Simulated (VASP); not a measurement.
# CoW3 (Pm-3m) in VASP: settings compared

The runs below take CoW3 through single point, with PBE, r2SCAN, PBEsol.

Program: VASP 6.6.1. These are calculated values, not measurements. Logs are shortened: lines on timing, memory, paths and dates and some standing lists are left out, and cuts for length are marked.

**1. The cell of the first run**

The structure is cubic, space group Pm-3m (No. 221). Conventional cell: a = 3.984 Å, b = 3.984 Å, c = 3.984 Å, α = 90.00°, β = 90.00°, γ = 90.00°. Within 3.7 Å of W (site symmetry 4/mmm) lie 8 W at 2.82 Å and 4 Co at 2.82 Å. Co (site symmetry m-3m) has 12 W at 2.82 Å within 3.7 Å.

**2. Single point, PBE, collinear spin, ferromagnetic start**

The input, INCAR:

```
PREC = Accurate
ENCUT = 520
EDIFF = 1E-6
ISMEAR = -1
SIGMA = 0.05
LREAL = False
LASPH = True
NELM = 150
ALGO = Normal
ISIF = 2
LWAVE = False
LCHARG = True
ISPIN = 2
MAGMOM = 0 0 0 2
LORBIT = 11
LMAXMIX = 4
GGA = PE
LELF = True
LVHAR = True
NBANDS = 38
```

The input, KPOINTS:

```
Automatic mesh
0
Gamma
  7 7 7
```

The input, POSCAR:

```
CoW3
1.0
    3.9839851813      0.0000000000      0.0000000000
    0.0000000000      3.9839851813      0.0000000000
    0.0000000000      0.0000000000      3.9839851813
W Co
3 1
Direct
    0.5000000000      0.5000000000      0.0000000000
    0.5000000000      0.0000000000      0.5000000000
    0.0000000000      0.5000000000      0.5000000000
    0.0000000000      0.0000000000      0.0000000000
```

Potentials or basis: VASP PAW PBE potentials, release 64 (W_sv, Co).

The run is started by

```sh
> cat potpaw_PBE.64/W_sv/POTCAR potpaw_PBE.64/Co/POTCAR > POTCAR
> mpirun -np 1 vasp_std > vasp.out
```

OUTCAR:

```text
PREC = Accurate
   ENCUT = 520
   EDIFF = 1E-6
   ISMEAR = -1
   LREAL = False
   LASPH = True
   NELM = 150
   ISIF = 2
   ISPIN = 2
   LORBIT = 11
   GGA = PE

 ion  position               nearest neighbor table
   1  0.500  0.500  0.000-   2 2.82   3 2.82   4 2.82   2 2.82   3 2.82   2 2.82   4 2.82   2 2.82
                             3 2.82   4 2.82   3 2.82   4 2.82
   2  0.500  0.000  0.500-   1 2.82   3 2.82   4 2.82   1 2.82   4 2.82   1 2.82   3 2.82   1 2.82
                             3 2.82   4 2.82   4 2.82   3 2.82
   3  0.000  0.500  0.500-   1 2.82   2 2.82   4 2.82   1 2.82   4 2.82   2 2.82   4 2.82   4 2.82
                             1 2.82   2 2.82   1 2.82   2 2.82
   4  0.000  0.000  0.000-   1 2.82   2 2.82   3 2.82   2 2.82   3 2.82   1 2.82   3 2.82   3 2.82
                             1 2.82   2 2.82   2 2.82   1 2.82

  LATTYP: Found a simple cubic cell.
 ALAT       =     3.9839851813

  Lattice vectors:

 A1 = (   3.9839851813,   0.0000000000,   0.0000000000)
 A2 = (   0.0000000000,   3.9839851813,   0.0000000000)
 A3 = (   0.0000000000,   0.0000000000,   3.9839851813)

Analysis of symmetry for initial positions (statically):
=====================================================================
 Subroutine PRICEL returns:
 Original cell was already a primitive cell.

 Routine SETGRP: Setting up the symmetry group for a
 simple cubic supercell.

 Subroutine GETGRP returns: Found 48 space group operations
 (whereof 48 operations were pure point group operations)
 out of a pool of 48 trial point group operations.

The static configuration has the point symmetry O_h .

Analysis of symmetry for dynamics (positions and initial velocities):
=====================================================================
 Subroutine PRICEL returns:
 Original cell was already a primitive cell.

 Routine SETGRP: Setting up the symmetry group for a
 simple cubic supercell.

 Subroutine GETGRP returns: Found 48 space group operations
 (whereof 48 operations were pure point group operations)
 out of a pool of 48 trial point group operations.

The dynamic configuration has the point symmetry O_h .

Analysis of structural, dynamic, and magnetic symmetry:
=====================================================================
 Subroutine PRICEL returns:
 Original cell was already a primitive cell.

 Routine SETGRP: Setting up the symmetry group for a
 simple cubic supercell.

 Subroutine GETGRP returns: Found 48 space group operations
 (whereof 48 operations were pure point group operations)
 out of a pool of 48 trial point group operations.

The overall configuration has the point symmetry O_h .

 Subroutine INISYM returns: Found 48 space group operations
 (whereof 48 operations are pure point group operations),
 and found     1 'primitive' translations

----------------------------------------------------------------------------------------

                                     Primitive cell

  volume of cell :      63.2344

  direct lattice vectors                    reciprocal lattice vectors
     3.983985181  0.000000000  0.000000000     0.251004950  0.000000000  0.000000000
     0.000000000  3.983985181  0.000000000     0.000000000  0.251004950  0.000000000
     0.000000000  0.000000000  3.983985181     0.000000000  0.000000000  0.251004950

  length of vectors
     3.983985181  3.983985181  3.983985181     0.251004950  0.251004950  0.251004950

  position of ions in fractional coordinates (direct lattice)
     0.500000000  0.500000000  0.000000000
     0.500000000  0.000000000  0.500000000
     0.000000000  0.500000000  0.500000000
     0.000000000  0.000000000  0.000000000

  ion indices of the primitive-cell ions
   primitive index   ion index
                 1           1
                 2           2
                 3           3
                 4           4

----------------------------------------------------------------------------------------

 KPOINTS: Automatic mesh

Automatic generation of k-mesh.
 Grid dimensions read from file:
 generate k-points for:    7    7    7

 Generating k-lattice:

  Cartesian coordinates                     Fractional coordinates (reciprocal lattice)
     0.035857850  0.000000000  0.000000000     0.142857143  0.000000000  0.000000000
     0.000000000  0.035857850  0.000000000     0.000000000  0.142857143  0.000000000
     0.000000000  0.000000000  0.035857850     0.000000000  0.000000000  0.142857143

  Length of vectors
     0.035857850  0.035857850  0.035857850

  Shift w.r.t. Gamma in fractional coordinates (k-lattice)
     0.000000000  0.000000000  0.000000000

 Subroutine IBZKPT returns following result:
 ===========================================

 Found     20 irreducible k-points:

 Following reciprocal coordinates:
            Coordinates               Weight
  0.000000  0.000000  0.000000      1.000000
  0.142857  0.000000  0.000000      6.000000
  0.285714  0.000000  0.000000      6.000000
  0.428571  0.000000  0.000000      6.000000
  0.142857  0.142857  0.000000     12.000000
  0.285714  0.142857  0.000000     24.000000
[... 12 lines left out ...]
  0.428571  0.428571  0.285714     24.000000
  0.428571  0.428571  0.428571      8.000000
   k-points           NKPTS =     20   k-points in BZ     NKDIM =     20   number of bands    NBANDS=     38
   number of dos      NEDOS =    301   number of ions     NIONS =      4
   total plane-waves  NPLWV =  27000
   dimension x,y,z NGX =    30 NGY =   30 NGZ =   30
   dimension x,y,z NGXF=    60 NGYF=   60 NGZF=   60
   ions per type =               3   1
   NGX,Y,Z   is equivalent  to a cutoff of  12.52, 12.52, 12.52 a.u.
   NGXF,Y,Z  is equivalent  to a cutoff of  25.04, 25.04, 25.04 a.u.
 SYSTEM =  unknown system
   PREC   = accura    normal or accurate (medium, high low for compatibility)
   ISTART =      0    job   : 0-new  1-cont  2-samecut
   ICHARG =      2    charge: 1-file 2-atom 10-const
   ISPIN  =      2    spin polarized calculation?
   LNONCOLLINEAR =      F non collinear calculations
   LSORBIT =      F    spin-orbit coupling
   LASPH  =      T    aspherical Exc in radial PAW
   ENCUT  =  520.0 eV  38.22 Ry    6.18 a.u.   7.41  7.41  7.41*2*pi/ulx,y,z
   NELM   =    150;   NELMIN=  2; NELMDL= -5     # of ELM steps
   EDIFF  = 0.1E-05   stopping-criterion for ELM
   LREAL  =      F    real-space projection
   EDIFFG = 0.1E-04   stopping-criterion for IOM
   NSW    =      0    number of steps for IOM
   IBRION =     -1    ionic relax: 0-MD 1-quasi-New 2-CG
   NFREE  =      0    steps in history (QN), initial steepest desc. (CG)
   ISIF   =      2    stress and relaxation
   ISYM   =      2    0-nonsym 1-usesym 2-fastsym
   POTIM  = 0.5000    time-step for ionic-motion
   TEBEG  =    0.0;   TEEND  =   0.0 temperature during run
   PSTRESS=    0.0 pullay stress
   NELECT =      51.0000    total number of electrons
   NUPDOWN=      -1.0000    fix difference up-down
   EMIN   =  10.00;   EMAX   =-10.00  energy-range for DOS
   EFERMI =   0.00;   METHOD = LEGACY
   ISMEAR =    -1;   SIGMA  =   0.05  broadening in eV -4-tet -1-fermi 0-gaus
   EFERMI_NEDOS =   21; number of points for ismear=-14 and -15
   IALGO  =     38    algorithm
   IMIX   =      4    mixing-type and parameters
     AMIX     =   0.40;   BMIX     =  1.00
     AMIX_MAG =   1.60;   BMIX_MAG =  1.00
  volume/ion in A,a.u.               =      15.81       106.68
  Fermi-wavevector in a.u.,A,eV,Ry     =   1.523867  2.879692 31.595066  2.322172
  Thomas-Fermi vector in A             =   2.632252
   LORBIT       =     11    0 simple, 1 ext, 2 COOP (PROOUT), +10 PAW based schemes
   GGA     = PE    functional components
   LHFCALC =     F    Hartree Fock is set to
   AEXX    =    0.0000 exact exchange contribution
   IVDW    =     0    specifies the selected vdW correction
   LEPSILON=     F    determine dielectric tensor
   LRPA    =     F    only Hartree local field effects (RPA)
 spin polarized calculation
  energy-cutoff  :      520.00
  volume of cell :       63.23
 maximum number of plane-waves:      1743
 NGX is ok and might be reduce to    30

 number of electron      50.9999983 magnetization       0.0004224

 Free energy of the ion-electron system (eV)
  ---------------------------------------------------
  ext. energy  EPLUGINS =         0.00000000
  ---------------------------------------------------
  free energy    TOTEN  =       -44.67562531 eV

  energy without entropy =      -44.63728751  energy(sigma->0) =      -44.65645641

 E-fermi :   9.6940     XC(G=0): -13.1371

 val. band max:        9.6931791248   @ k =   0.4286   0.4286   0.1429
 cond. band min:       9.7163877758   @ k =   0.4286   0.4286   0.4286
 fundamental gap:      0.0232086511
 Fermi energy:         9.6939998507

 spin component 1

 k-point     1 :       0.0000    0.0000    0.0000
  band No.  band energies     occupation
      1     -64.1415      1.00000
      2     -64.0187      1.00000
      3     -64.0187      1.00000
      4     -28.6946      1.00000
      5     -28.6946      1.00000
      6     -28.6946      1.00000
[... 29 lines left out ...]
     36      15.6562      0.00000
     37      20.5061      0.00000

 k-point     2 :       0.1429    0.0000    0.0000
  band No.  band energies     occupation
      1     -64.1362      1.00000
      2     -64.0240      1.00000
      3     -64.0186      1.00000
      4     -28.6715      1.00000
      5     -28.6715      1.00000
      6     -28.6581      1.00000
[... 29 lines left out ...]
     36      15.8279      0.00000
     37      19.2686      0.00000
[... 678 lines left out ...]
     36      15.5589      0.00000
     37      18.6658      0.00000

 k-point    20 :       0.4286    0.4286    0.4286
  band No.  band energies     occupation
      1     -64.0632      1.00000
      2     -64.0571      1.00000
      3     -64.0571      1.00000
      4     -28.9408      1.00000
      5     -28.6092      1.00000
      6     -28.6049      1.00000
[... 29 lines left out ...]
     36      14.9264      0.00000
     37      18.8589      0.00000
 Fermi energy:         9.6939998507

 spin component 2

 k-point     1 :       0.0000    0.0000    0.0000
  band No.  band energies     occupation
      1     -64.1415      1.00000
      2     -64.0187      1.00000
      3     -64.0187      1.00000
      4     -28.6946      1.00000
      5     -28.6946      1.00000
      6     -28.6946      1.00000
[... 29 lines left out ...]
     36      15.6562      0.00000
     37      20.5061      0.00000

 k-point     2 :       0.1429    0.0000    0.0000
  band No.  band energies     occupation
      1     -64.1362      1.00000
      2     -64.0240      1.00000
      3     -64.0186      1.00000
      4     -28.6715      1.00000
      5     -28.6715      1.00000
      6     -28.6582      1.00000
[... 29 lines left out ...]
     36      15.8279      0.00000
     37      19.2686      0.00000
[... 678 lines left out ...]
     36      15.5590      0.00000
     37      18.6658      0.00000

 k-point    20 :       0.4286    0.4286    0.4286
  band No.  band energies     occupation
      1     -64.0632      1.00000
      2     -64.0571      1.00000
      3     -64.0571      1.00000
      4     -28.9408      1.00000
      5     -28.6092      1.00000
      6     -28.6049      1.00000
[... 29 lines left out ...]
     36      14.9264      0.00000
     37      18.8590      0.00000
 [bands above 37 left out]

------------------------ aborting loop because EDIFF is reached ----------------------------------------

  FORCE on cell =-STRESS in cart. coord.  units (eV):
  Direction    XX          YY          ZZ          XY          YZ          ZX
  --------------------------------------------------------------------------------------
  -------------------------------------------------------------------------------------
  Total       -6.0730335     -6.0730335     -6.0730335      0.0000000      0.0000000      0.0000000
  in kB     -153.8732459   -153.8732459   -153.8732459      0.0000000      0.0000000      0.0000000
  external PRESSURE =    -153.8732459 kB  Pullay stress =       0.0000000 kB

 VOLUME and BASIS-vectors are now :
 -----------------------------------------------------------------------------
  energy-cutoff  :      520.00
  volume of cell :       63.23
      direct lattice vectors                 reciprocal lattice vectors
     3.983985181  0.000000000  0.000000000     0.251004950  0.000000000  0.000000000
     0.000000000  3.983985181  0.000000000     0.000000000  0.251004950  0.000000000
     0.000000000  0.000000000  3.983985181     0.000000000  0.000000000  0.251004950

 POSITION                                       TOTAL-FORCE (eV/Angst)
 -----------------------------------------------------------------------------------
      1.99199      1.99199      0.00000         0.000000      0.000000      0.000000
      1.99199      0.00000      1.99199         0.000000      0.000000      0.000000
      0.00000      1.99199      1.99199         0.000000      0.000000      0.000000
      0.00000      0.00000      0.00000         0.000000      0.000000      0.000000
 -----------------------------------------------------------------------------------
    total drift:                                0.000000      0.000000     -0.000000

  FREE ENERGIE OF THE ION-ELECTRON SYSTEM (eV)
  ---------------------------------------------------
  free  energy   TOTEN  =       -44.6756253114 eV

  energy  without entropy=      -44.6372875089  energy(sigma->0) =      -44.65645641

 total charge

# of ion       s       p       d       tot
------------------------------------------
    1        2.401   6.276   3.273  11.950
    2        2.401   6.276   3.273  11.950
    3        2.401   6.276   3.273  11.950
    4        0.435   0.494   7.248   8.177
--------------------------------------------------
tot          7.638  19.321  17.068  44.027

 magnetization (x)

# of ion       s       p       d       tot
------------------------------------------
    1       -0.000  -0.000  -0.000  -0.000
    2       -0.000  -0.000  -0.000  -0.000
    3       -0.000  -0.000  -0.000  -0.000
    4       -0.000   0.000   0.000   0.000
--------------------------------------------------
tot         -0.000   0.000   0.000   0.000
```

Wall time 2.4 min (1 thread of Intel Xeon Platinum 8259CL at 2.50GHz (Skylake/Cascade Lake), shared host); peak memory 0.23 GiB.

Results:

- Free energy: -44.6756 eV
- Pressure: -15.4 GPa
- Net moment: 0.00 μB per cell
- Valence electrons inside the program's atomic spheres: W 11.95; Co 8.18

Levels at points of the mesh, in eV from the Fermi level:
Spin up:
```tsv
k point	band 23	band 24	band 25	band 26	band 27	band 28
(0.00, 0.00, 0.00)	0.31	0.31	2.61	2.61	2.61	2.75
```
Spin down:
| k point | band 21 | band 22 | band 23 | band 24 | band 25 | band 26 | band 27 | band 28 | band 29 | band 30 |
| --- | --- | --- | --- | --- | --- | --- | --- | --- | --- | --- |
| (0.00, 0.00, 0.00) | -0.99 | -0.99 | 0.32 | 0.32 | 2.61 | 2.61 | 2.61 | 2.75 | 2.75 | 2.75 |

Caveat: the cell stands under tension; the moments typed at the start vanished in this run; spin-orbit coupling is left out, which moves the levels of the heavy elements.

**3. Single point, r2SCAN, collinear spin, ferromagnetic start**

This run uses another cell than the first one, of 14.02 Å³/atom.

The input, POSCAR:

```
CoW3
1.0
    3.8275867615      0.0000000000      0.0000000000
    0.0000000000      3.8275867615      0.0000000000
    0.0000000000      0.0000000000      3.8275867615
W Co
3 1
Direct
    0.5000000000      0.5000000000      0.0000000000
    0.5000000000      0.0000000000      0.5000000000
    0.0000000000      0.5000000000      0.5000000000
    0.0000000000      0.0000000000      0.0000000000
```

The input, INCAR.step1:

```
PREC = Accurate
ENCUT = 520
ISMEAR = -1
SIGMA = 0.05
LREAL = F
LASPH = T
NELM = 150
ISPIN = 2
MAGMOM = 0 0 0 2
LMAXMIX = 4
NBANDS = 38
GGA = PE
ALGO = Normal
EDIFF = 1E-4
LWAVE = T
LCHARG = F
```

The input, INCAR.step2:

```
PREC = Accurate
ENCUT = 520
EDIFF = 1E-7
ISMEAR = -1
SIGMA = 0.05
LREAL = F
LASPH = T
NELM = 150
ALGO = Normal
ISIF = 2
LWAVE = F
LCHARG = T
ISPIN = 2
MAGMOM = 0 0 0 2
LORBIT = 11
LMAXMIX = 4
METAGGA = R2SCAN
LMIXTAU = T
LELF = T
LVHAR = T
NBANDS = 38
ISTART = 1
```

KPOINTS is that of step 2.

Potentials or basis: VASP PAW PBE potentials, release 64 (W_sv, Co).

The run is started by

```sh
> cat potpaw_PBE.64/W_sv/POTCAR potpaw_PBE.64/Co/POTCAR > POTCAR
> cp INCAR.step1 INCAR
> mpirun -np 1 vasp_std > vasp.out
> cp INCAR.step2 INCAR
> mpirun -np 1 vasp_std > vasp.out
```

Wall time 14 min (1 thread of Intel Xeon Platinum 8259CL at 2.50GHz (Skylake/Cascade Lake), shared host); peak memory 0.23 GiB.

Results (log left out):

| Quantity | Value |
| --- | --- |
| Free energy | -165.6743 eV |
| Pressure | 13.1 GPa |
| Net moment | 0.00 μB per cell |
| Valence electrons inside the program's atomic spheres | W 12.19; Co 8.48 |

Levels at points of the mesh, in eV from the Fermi level:
Spin up:
```tsv
k point	band 22	band 23	band 24	band 25	band 26	band 27	band 28	band 29
(0.00, 0.00, 0.00)	-1.25	0.45	0.45	3.20	3.20	3.20	3.26	3.26
```
Spin down:
```tsv
k point	band 23	band 24	band 25	band 26	band 27	band 28
(0.00, 0.00, 0.00)	0.45	0.45	3.20	3.20	3.20	3.26
```

Caveat: the cell stands under pressure; the moments typed at the start vanished in this run; the PAW data sets were made with another functional, which shifts forces and pressure a little; spin-orbit coupling is left out, which moves the levels of the heavy elements.

[end of part 1 of 2]
